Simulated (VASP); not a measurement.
# Sc2AlN2 in VASP: single point with PBE

Aim: the single point of Sc2AlN2 with PBE.

All numbers are computed with VASP 6.6.1; they aren't measurements. Logs are shortened: lines on timing, memory, paths and dates and some standing lists are left out, and cuts for length are marked.

## 1. The cell of the first run

The typed cell holds 5 atoms: a = 4.281 Å, b = 4.281 Å, c = 4.162 Å, α = 90.00°, β = 90.00°, γ = 90.00°.

The cell was generated, and may not be a known phase.

## 2. Single point, PBE

INCAR reads:

```
PREC     = Accurate       # precision mode
ENCUT    = 600            # plane-wave cutoff, eV
EDIFF    = 1E-6           # SCF threshold, eV
ISMEAR   = 0              # smearing method
SIGMA    = 0.2            # smearing width, eV
LREAL    = False          # projectors in reciprocal space
LASPH    = True           # aspherical terms in the spheres
NELM     = 120            # most SCF steps
ALGO     = Normal         # electronic algorithm
ISIF     = 2              # what is computed and relaxed
LWAVE    = False          # write WAVECAR
LCHARG   = False          # write CHGCAR
GGA      = PE             # functional
NBANDS   = 26             # bands
GGA_COMPAT= False
```

KPOINTS reads:

```
Automatic mesh
0
Gamma
  4 4 4
```

POSCAR reads:

```
Sc2AlN2
1.0
    4.2806424440      0.0000000000      0.0000000000
    0.0000000000      4.2806424440      0.0000000000
    0.0000000000      0.0000000000      4.1618081476
Sc Al N
2 1 2
Direct
    0.5000000000      0.0000000000      0.2516636750
    0.0000000000      0.5000000000      0.2516636750
    0.5000000000      0.5000000000      0.7516999561
    0.5000000000      0.0000000000      0.7516473219
    0.0000000000      0.5000000000      0.7516473219
```

Potentials or basis: VASP PAW PBE potentials, release 64 (Sc_sv, Al, N).

Launch:

```sh
> cat potpaw_PBE.64/Sc_sv/POTCAR potpaw_PBE.64/Al/POTCAR potpaw_PBE.64/N/POTCAR > POTCAR
> mpirun -np 1 vasp_std > vasp.out
```

OUTCAR:

```text
PREC = Accurate
   ENCUT = 600
   EDIFF = 1E-6
   ISMEAR = 0
   LREAL = False
   LASPH = True
   NELM = 120
   ISIF = 2
   GGA = PE

 ion  position               nearest neighbor table
   1  0.500  0.000  0.252-   4 2.08   4 2.08   3 2.99   3 2.99   3 2.99   3 2.99   2 3.03   2 3.03
                             2 3.03   2 3.03
   2  0.000  0.500  0.252-   5 2.08   5 2.08   3 2.99   3 2.99   3 2.99   3 2.99   1 3.03   1 3.03
                             1 3.03   1 3.03
   3  0.500  0.500  0.752-   4 2.14   5 2.14   4 2.14   5 2.14   1 2.99   1 2.99   2 2.99   2 2.99
                             1 2.99   1 2.99   2 2.99   2 2.99
   4  0.500  0.000  0.752-   1 2.08   1 2.08   3 2.14   3 2.14
   5  0.000  0.500  0.752-   2 2.08   2 2.08   3 2.14   3 2.14

  LATTYP: Found a simple tetragonal cell.
 ALAT       =     4.2806424440
 C/A-ratio  =     0.9722391445

  Lattice vectors:

 A1 = (   4.2806424440,   0.0000000000,   0.0000000000)
 A2 = (   0.0000000000,   4.2806424440,   0.0000000000)
 A3 = (   0.0000000000,   0.0000000000,   4.1618081476)

Analysis of symmetry for initial positions (statically):
=====================================================================
 Subroutine PRICEL returns:
 Original cell was already a primitive cell.

 Routine SETGRP: Setting up the symmetry group for a
 simple tetragonal supercell.

 Subroutine GETGRP returns: Found  8 space group operations
 (whereof  8 operations were pure point group operations)
 out of a pool of 16 trial point group operations.

The static configuration has the point symmetry C_4v.

Analysis of symmetry for dynamics (positions and initial velocities):
=====================================================================
 Subroutine PRICEL returns:
 Original cell was already a primitive cell.

 Routine SETGRP: Setting up the symmetry group for a
 simple tetragonal supercell.

 Subroutine GETGRP returns: Found  8 space group operations
 (whereof  8 operations were pure point group operations)
 out of a pool of 16 trial point group operations.

The dynamic configuration has the point symmetry C_4v.

 Subroutine INISYM returns: Found  8 space group operations
 (whereof  8 operations are pure point group operations),
 and found     1 'primitive' translations

----------------------------------------------------------------------------------------

                                     Primitive cell

  volume of cell :      76.2606
[... 88 lines left out ...]
   EDIFF  = 0.1E-05   stopping-criterion for ELM
   LREAL  =      F    real-space projection
   EDIFFG = 0.1E-04   stopping-criterion for IOM
   NSW    =      0    number of steps for IOM
   IBRION =     -1    ionic relax: 0-MD 1-quasi-New 2-CG
   NFREE  =      0    steps in history (QN), initial steepest desc. (CG)
   ISIF   =      2    stress and relaxation
   ISYM   =      2    0-nonsym 1-usesym 2-fastsym
   POTIM  = 0.5000    time-step for ionic-motion
   TEBEG  =    0.0;   TEEND  =   0.0 temperature during run
   PSTRESS=    0.0 pullay stress
   NELECT =      35.0000    total number of electrons
   NUPDOWN=      -1.0000    fix difference up-down
   EMIN   =  10.00;   EMAX   =-10.00  energy-range for DOS
   EFERMI =   0.00;   METHOD = LEGACY
   ISMEAR =     0;   SIGMA  =   0.20  broadening in eV -4-tet -1-fermi 0-gaus
   EFERMI_NEDOS =   21; number of points for ismear=-14 and -15
   IALGO  =     38    algorithm
   IMIX   =      4    mixing-type and parameters
     AMIX     =   0.40;   BMIX     =  1.00
     AMIX_MAG =   1.60;   BMIX_MAG =  1.00
  volume/ion in A,a.u.               =      15.25       102.93
  Fermi-wavevector in a.u.,A,eV,Ry     =   1.262789  2.386326 21.696348  1.594637
  Thomas-Fermi vector in A             =   2.396179
   LORBIT       =      0    0 simple, 1 ext, 2 COOP (PROOUT), +10 PAW based schemes
   GGA     = PE    functional components
   LHFCALC =     F    Hartree Fock is set to
   AEXX    =    0.0000 exact exchange contribution
   IVDW    =     0    specifies the selected vdW correction
   LEPSILON=     F    determine dielectric tensor
   LRPA    =     F    only Hartree local field effects (RPA)
 non-spin polarized calculation
 Gauss-broadening in eV      SIGMA  =   0.20
  energy-cutoff  :      600.00
  volume of cell :       76.26
 maximum number of plane-waves:      2564
 NGX is ok and might be reduce to    36

 number of electron      35.0000004 magnetization

 Free energy of the ion-electron system (eV)
  ---------------------------------------------------
  ext. energy  EPLUGINS =         0.00000000
  ---------------------------------------------------
  free energy    TOTEN  =       -34.19448013 eV

  energy without entropy =      -34.12716907  energy(sigma->0) =      -34.16082460

 E-fermi :   4.5827     XC(G=0): -10.3502

 val. band max:        4.5362294486   @ k =   0.5000   0.0000   0.5000
 cond. band min:       4.5916977146   @ k =   0.2500   0.2500   0.0000
 fundamental gap:      0.0554682660
 Fermi energy:         4.5826884370

 k-point     1 :       0.0000    0.0000    0.0000
  band No.  band energies     occupation
      1     -44.3479      2.00000
      2     -44.2469      2.00000
      3     -23.3121      2.00000
      4     -23.3121      2.00000
      5     -22.9345      2.00000
      6     -22.9345      2.00000
[... 511 lines left out ...]
     25       9.5063      0.00000
     26       9.8338      0.00000

------------------------ aborting loop because EDIFF is reached ----------------------------------------

  FORCE on cell =-STRESS in cart. coord.  units (eV):
  Direction    XX          YY          ZZ          XY          YZ          ZX
  --------------------------------------------------------------------------------------
  -------------------------------------------------------------------------------------
  Total       -0.1141369     -0.1141369      0.4376586      0.0000000      0.0000000      0.0000000
  in kB       -2.3979308     -2.3979308      9.1948810      0.0000000      0.0000000      0.0000000
  external PRESSURE =       1.4663398 kB  Pullay stress =       0.0000000 kB

 VOLUME and BASIS-vectors are now :
 -----------------------------------------------------------------------------
  energy-cutoff  :      600.00
  volume of cell :       76.26
      direct lattice vectors                 reciprocal lattice vectors
     4.280642444  0.000000000  0.000000000     0.233609794  0.000000000  0.000000000
     0.000000000  4.280642444  0.000000000     0.000000000  0.233609794  0.000000000
     0.000000000  0.000000000  4.161808148     0.000000000  0.000000000  0.240280177

 POSITION                                       TOTAL-FORCE (eV/Angst)
 -----------------------------------------------------------------------------------
      2.14032      0.00000      1.04738         0.000000      0.000000     -0.000220
      0.00000      2.14032      1.04738         0.000000      0.000000     -0.000220
      2.14032      2.14032      3.12843         0.000000     -0.000000     -0.001390
      2.14032      0.00000      3.12821         0.000000      0.000000      0.000915
      0.00000      2.14032      3.12821         0.000000      0.000000      0.000915
 -----------------------------------------------------------------------------------
    total drift:                                0.000000     -0.000000     -0.000112

  FREE ENERGIE OF THE ION-ELECTRON SYSTEM (eV)
  ---------------------------------------------------
  free  energy   TOTEN  =       -34.1944801321 eV

  energy  without entropy=      -34.1271690670  energy(sigma->0) =      -34.16082460
```

Wall time 41 s (1 thread of Intel Xeon (Emerald Rapids), shared host); peak memory 0.22 GiB.

What came out:

```yaml
Free_energy: -34.1945 eV
Pressure: 0.1 GPa
Band_gap_on_the_k_mesh: zero (an odd number of electrons rules out a gap without spin polarisation)
```

Levels at points of the mesh, in eV from the Fermi level:
```
           k point  band 14  band 15  band 16  band 17  band 18  band 19  band 20  band 21  band 22  band 23
(0.00, 0.00, 0.00)    -2.23    -1.21    -0.41    -0.23    -0.23     0.11     1.26     1.26     3.46     3.46
(0.50, 0.00, 0.00)    -1.77    -1.36    -1.25    -0.43     1.07     1.26     1.87     1.89     2.02     2.14
(0.50, 0.50, 0.00)    -1.07    -1.07    -0.93    -0.19    -0.19     0.70     1.13     1.46     2.51     2.51
(0.00, 0.00, 0.50)    -3.06    -2.25    -0.96    -0.96    -0.89     0.21     0.26     3.95     3.95     4.06
(0.50, 0.00, 0.50)    -3.69    -2.23    -1.94    -1.74    -0.05     1.40     1.64     2.20     2.75     3.26
(0.50, 0.50, 0.50)    -3.63    -1.77    -1.28    -0.05     0.05     0.05     1.98     2.59     2.59     3.13
```

Caveat: the k points lie up to 0.38 Å⁻¹ apart, too coarse for converged energies and pressures of a metal.

The gap in the log of VASP goes by the Fermi energy; the results here count the filled bands.